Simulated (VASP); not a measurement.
# P (Pm-3m) in VASP: elastic constants with PBE

Aim: the elastic constants of P with PBE.

Everything below comes from runs of VASP 6.6.1. Logs are shortened: lines on timing, memory, paths and dates and some standing lists are left out, and cuts for length are marked.

## 1. The cell of the first run

It takes space group Pm-3m (No. 221, cubic). Conventional cell: a = 2.447 Å, b = 2.447 Å, c = 2.447 Å, α = 90.00°, β = 90.00°, γ = 90.00°. Within 3.2 Å of P (site symmetry m-3m) lie 6 P at 2.45 Å.

This isn't the form of P at room conditions, which is orthorhombic.

## 2. Elastic constants, PBE

Contents of INCAR:

```
SYSTEM = P
PREC     = Accurate       ! precision mode
ENCUT    = 600            ! plane-wave cutoff, eV
EDIFF    = 1E-8           ! SCF threshold, eV
ISMEAR   = -1             ! smearing method
SIGMA    = 0.15           ! smearing width, eV
LREAL    = .FALSE.        ! projectors in reciprocal space
LASPH    = .TRUE.         ! aspherical terms in the spheres
NELM     = 80             ! most SCF steps
ALGO     = Normal         ! electronic algorithm
ISIF     = 3              ! what is computed and relaxed
LWAVE    = .FALSE.        ! write WAVECAR
LCHARG   = .FALSE.        ! write CHGCAR
GGA      = PE             ! functional
IBRION   = 6              ! ionic algorithm
NFREE    = 2            
POTIM    = 0.015          ! step
NSW      = 1              ! ionic steps
```

Contents of KPOINTS:

```
Automatic mesh
0
G
  24 24 24
  0 0 0
```

Contents of POSCAR:

```
P
1.0
    2.4472138470      0.0000000000      0.0000000000
    0.0000000000      2.4472138470      0.0000000000
    0.0000000000      0.0000000000      2.4472138470
P
1
Direct
    0.0000000000      0.0000000000      0.0000000000
```

Potentials or basis: VASP PAW PBE potentials, release 64 (P).

Run with:

```
> cat potpaw_PBE.64/P/POTCAR > POTCAR
> mpirun -np 1 vasp_std > vasp.out
```

OUTCAR:

```text
SYSTEM = P
   PREC = Accurate
   ENCUT = 600
   EDIFF = 1E-8
   ISMEAR = -1
   LREAL = .FALSE.
   LASPH = .TRUE.
   NELM = 80
   ISIF = 3
   GGA = PE
   IBRION = 6
   NFREE = 2
   POTIM = 0.015
   NSW = 1

 ion  position               nearest neighbor table
   1  0.000  0.000  0.000-

  LATTYP: Found a simple cubic cell.
 ALAT       =     2.4472138470

  Lattice vectors:

 A1 = (   2.4472138470,   0.0000000000,   0.0000000000)
 A2 = (   0.0000000000,   2.4472138470,   0.0000000000)
 A3 = (   0.0000000000,   0.0000000000,   2.4472138470)

Analysis of symmetry for initial positions (statically):
=====================================================================
 Subroutine PRICEL returns:
 Original cell was already a primitive cell.

 Routine SETGRP: Setting up the symmetry group for a
 simple cubic supercell.

 Subroutine GETGRP returns: Found 48 space group operations
 (whereof 48 operations were pure point group operations)
 out of a pool of 48 trial point group operations.

The static configuration has the point symmetry O_h .

Analysis of symmetry for dynamics (positions and initial velocities):
=====================================================================
 Subroutine PRICEL returns:
 Original cell was already a primitive cell.

 Routine SETGRP: Setting up the symmetry group for a
 simple cubic supercell.

 Subroutine GETGRP returns: Found 48 space group operations
 (whereof 48 operations were pure point group operations)
 out of a pool of 48 trial point group operations.

The dynamic configuration has the point symmetry O_h .

 Subroutine INISYM returns: Found 48 space group operations
 (whereof 48 operations are pure point group operations),
 and found     1 'primitive' translations

----------------------------------------------------------------------------------------

                                     Primitive cell

  volume of cell :      14.6560

  direct lattice vectors                    reciprocal lattice vectors
     2.447213847  0.000000000  0.000000000     0.408627959  0.000000000  0.000000000
     0.000000000  2.447213847  0.000000000     0.000000000  0.408627959  0.000000000
     0.000000000  0.000000000  2.447213847     0.000000000  0.000000000  0.408627959

  length of vectors
     2.447213847  2.447213847  2.447213847     0.408627959  0.408627959  0.408627959

  position of ions in fractional coordinates (direct lattice)
     0.000000000  0.000000000  0.000000000

  ion indices of the primitive-cell ions
   primitive index   ion index
                 1           1

----------------------------------------------------------------------------------------

 KPOINTS: Automatic mesh

Automatic generation of k-mesh.
 Grid dimensions read from file:
 generate k-points for:   24   24   24

 Generating k-lattice:

  Cartesian coordinates                     Fractional coordinates (reciprocal lattice)
     0.017026165  0.000000000  0.000000000     0.041666667  0.000000000  0.000000000
     0.000000000  0.017026165  0.000000000     0.000000000  0.041666667  0.000000000
     0.000000000  0.000000000  0.017026165     0.000000000  0.000000000  0.041666667

  Length of vectors
     0.017026165  0.017026165  0.017026165

  Shift w.r.t. Gamma in fractional coordinates (k-lattice)
     0.000000000  0.000000000  0.000000000

 Subroutine IBZKPT returns following result:
 ===========================================

 Found    455 irreducible k-points:

 Following reciprocal coordinates:
            Coordinates               Weight
  0.000000  0.000000  0.000000      1.000000
  0.041667  0.000000  0.000000      6.000000
  0.083333  0.000000  0.000000      6.000000
  0.125000  0.000000  0.000000      6.000000
  0.166667  0.000000  0.000000      6.000000
  0.208333  0.000000  0.000000      6.000000
[... 16 lines left out ...]
  0.416667  0.041667  0.000000     24.000000
  0.458333  0.041667  0.000000     24.000000
 [... further k-points ...]
   k-points           NKPTS =    455   k-points in BZ     NKDIM =    455   number of bands    NBANDS=      6
[... 31 lines left out ...]
   EFERMI =   0.00;   METHOD = LEGACY
   ISMEAR =    -1;   SIGMA  =   0.15  broadening in eV -4-tet -1-fermi 0-gaus
   EFERMI_NEDOS =   21; number of points for ismear=-14 and -15
   IALGO  =     38    algorithm
   IMIX   =      4    mixing-type and parameters
     AMIX     =   0.40;   BMIX     =  1.00
     AMIX_MAG =   1.60;   BMIX_MAG =  1.00
  volume/ion in A,a.u.               =      14.66        98.90
  Fermi-wavevector in a.u.,A,eV,Ry     =   1.143913  2.161682 17.803719  1.308536
  Thomas-Fermi vector in A             =   2.280606
   LORBIT       =      0    0 simple, 1 ext, 2 COOP (PROOUT), +10 PAW based schemes
   GGA     = PE    functional components
   LHFCALC =     F    Hartree Fock is set to
   AEXX    =    0.0000 exact exchange contribution
   IVDW    =     0    specifies the selected vdW correction
   LEPSILON=     F    determine dielectric tensor
   LRPA    =     F    only Hartree local field effects (RPA)
 finite differences with symmetry
 non-spin polarized calculation
  energy-cutoff  :      600.00
  volume of cell :       14.66
 maximum number of plane-waves:       512
 NGX is ok and might be reduce to    20

--------------------------------------- Ionic step        1  -------------------------------------------

 number of electron       5.0000001 magnetization

 Free energy of the ion-electron system (eV)
  ---------------------------------------------------
  ext. energy  EPLUGINS =         0.00000000
  ---------------------------------------------------
  free energy    TOTEN  =        -5.28284435 eV

  energy without entropy =       -5.25700477  energy(sigma->0) =       -5.26992456

------------------------ aborting loop because EDIFF is reached ----------------------------------------

  FORCE on cell =-STRESS in cart. coord.  units (eV):
  Direction    XX          YY          ZZ          XY          YZ          ZX
  --------------------------------------------------------------------------------------
  -------------------------------------------------------------------------------------
  Total       -0.0223999     -0.0223999     -0.0223999      0.0000000      0.0000000     -0.0000000
  in kB       -2.4487261     -2.4487261     -2.4487261      0.0000000      0.0000000     -0.0000000
  external PRESSURE =      -2.4487261 kB  Pullay stress =       0.0000000 kB
[... 86 lines left out ...]
  FREE ENERGIE OF THE ION-ELECTRON SYSTEM (eV)
  ---------------------------------------------------
  free  energy   TOTEN  =        -5.2808428368 eV

  energy  without entropy=       -5.2561772516  energy(sigma->0) =       -5.26851004

[... ionic steps 4 to 12 ...]

--------------------------------------- Ionic step       13  -------------------------------------------

 number of electron       5.0000001 magnetization

------------------------ aborting loop because EDIFF is reached ----------------------------------------
[... 65 lines left out ...]
--------------------------------------- Ionic step       15  -------------------------------------------

 number of electron       5.0000001 magnetization

 Free energy of the ion-electron system (eV)
  ---------------------------------------------------
  ext. energy  EPLUGINS =         0.00000000
  ---------------------------------------------------
  free energy    TOTEN  =        -5.28284430 eV

  energy without entropy =       -5.25700472  energy(sigma->0) =       -5.26992451

 E-fermi :   9.5676     XC(G=0): -11.2496

 val. band max:        9.5647953981   @ k =   0.4583   0.4583   0.4167
 cond. band min:       9.5871843668   @ k =   0.4167   0.2500   0.0000
 fundamental gap:      0.0223889687
 Fermi energy:         9.5675709256

 k-point     1 :       0.0000    0.0000    0.0000
  band No.  band energies     occupation
      1      -6.8829      2.00000
      2      14.5338      0.00000
      3      14.5338      0.00000
      4      14.5338      0.00000
      5      16.3647      0.00000
      6      16.3647      0.00000
[... 199 lines left out ...]
 k-point    24 :       0.4583    0.0417    0.0000
  band No.  band energies     occupation
      1      -2.7638      2.00000
      2       1.2615      2.00000
      3      16.4814      0.00000
      4      17.2697      0.00000
      5      19.5177      0.00000
      6      23.2064      0.00000

 [... further k-points ...]

------------------------ aborting loop because EDIFF is reached ----------------------------------------

  FORCE on cell =-STRESS in cart. coord.  units (eV):
  Direction    XX          YY          ZZ          XY          YZ          ZX
  --------------------------------------------------------------------------------------
  -------------------------------------------------------------------------------------
  Total       -0.0224016     -0.0224016     -0.0224016     -0.0000000     -0.0000000      0.0000000
  in kB       -2.4489105     -2.4489105     -2.4489105     -0.0000000     -0.0000000      0.0000000
  external PRESSURE =      -2.4489105 kB  Pullay stress =       0.0000000 kB
[... 16 lines left out ...]
  FREE ENERGIE OF THE ION-ELECTRON SYSTEM (eV)
  ---------------------------------------------------
  free  energy   TOTEN  =        -5.2828442961 eV

  energy  without entropy=       -5.2570047194  energy(sigma->0) =       -5.26992451

 INTERNAL STRAIN TENSORS FROM STRAINED CELLS
 ============================================

 INTERNAL STRAIN TENSOR FOR ION    1 for displacements in x,y,z  (eV/Angst):
          X           Y           Z          XY          YZ          ZX
  --------------------------------------------------------------------------------
  x     0.00000     0.00000     0.00000     0.00000     0.00000     0.00000
  y     0.00000     0.00000     0.00000     0.00000     0.00000     0.00000
  z     0.00000     0.00000     0.00000     0.00000     0.00000     0.00000

 INTERNAL STRAIN TENSORS FROM DISPLACED ATOMS
 ============================================

 INTERNAL STRAIN TENSOR FOR ION    1 for displacements in x,y,z  (eV/Angst):
          X           Y           Z          XY          YZ          ZX
  --------------------------------------------------------------------------------
  x     0.00000     0.00000     0.00000     0.00000     0.00000     0.00000
  y     0.00000     0.00000     0.00000     0.00000     0.00000     0.00000
  z     0.00000     0.00000     0.00000     0.00000     0.00000     0.00000

 Eigenvectors and eigenvalues of the dynamical matrix
 ----------------------------------------------------

   1 f/i=    0.000000 THz     0.000000 2PiTHz    0.000000 cm-1     0.000000 meV
             X         Y         Z           dx          dy          dz
      0.000000  0.000000  0.000000    -0.058722   -0.998274    0.000000

   2 f/i=    0.000000 THz     0.000000 2PiTHz    0.000000 cm-1     0.000000 meV
             X         Y         Z           dx          dy          dz
      0.000000  0.000000  0.000000     0.998274   -0.058722    0.000000

   3 f/i=    0.000000 THz     0.000000 2PiTHz    0.000000 cm-1     0.000000 meV
             X         Y         Z           dx          dy          dz
      0.000000  0.000000  0.000000     0.000000    0.000000    1.000000

--------------------------------------------------------------------------------------------------------

 ELASTIC MODULI CONTR FROM IONIC RELAXATION (kBar)
 Direction    XX          YY          ZZ          XY          YZ          ZX
 --------------------------------------------------------------------------------
 XX           0.0000      0.0000      0.0000      0.0000      0.0000      0.0000
 YY           0.0000      0.0000      0.0000      0.0000      0.0000      0.0000
 ZZ           0.0000      0.0000      0.0000      0.0000      0.0000      0.0000
 XY           0.0000      0.0000      0.0000      0.0000      0.0000      0.0000
 YZ           0.0000      0.0000      0.0000      0.0000      0.0000      0.0000
 ZX           0.0000      0.0000      0.0000      0.0000      0.0000      0.0000
 --------------------------------------------------------------------------------

 TOTAL ELASTIC MODULI (kBar)
 Direction    XX          YY          ZZ          XY          YZ          ZX
 --------------------------------------------------------------------------------
 XX        2207.4144    479.4012    479.4012     -0.0000     -0.0000      0.0000
 YY         479.4012   2207.4144    479.4012      0.0000      0.0000      0.0000
 ZZ         479.4012    479.4012   2207.4144     -0.0000      0.0000     -0.0000
 XY          -0.0000      0.0000     -0.0000    644.2865      0.0000      0.0000
 YZ          -0.0000      0.0000      0.0000      0.0000    644.2865      0.0000
 ZX           0.0000      0.0000     -0.0000      0.0000      0.0000    644.2865
 --------------------------------------------------------------------------------
```

Run time: 8.6 min. Hardware: 1 thread of Intel Xeon 6975P-C (Granite Rapids), shared host; peak memory 0.7 GiB.

Results:

```
Elastic constants C11, C12, C44 : 221, 48, 64 GPa
Voigt bulk modulus              : 106 GPa
```

Elastic tensor in Voigt notation (GPa, in the Cartesian axes of the cell as first typed):
```
221  48  48   0   0   0
 48 221  48   0   0   0
 48  48 221   0   0   0
  0   0   0  64   0   0
  0   0   0   0  64   0
  0   0   0   0   0  64
```

Clamped-ion elastic tensor (GPa):
```
221  48  48   0   0   0
 48 221  48   0   0   0
 48  48 221   0   0   0
  0   0   0  64   0   0
  0   0   0   0  64   0
  0   0   0   0   0  64
```
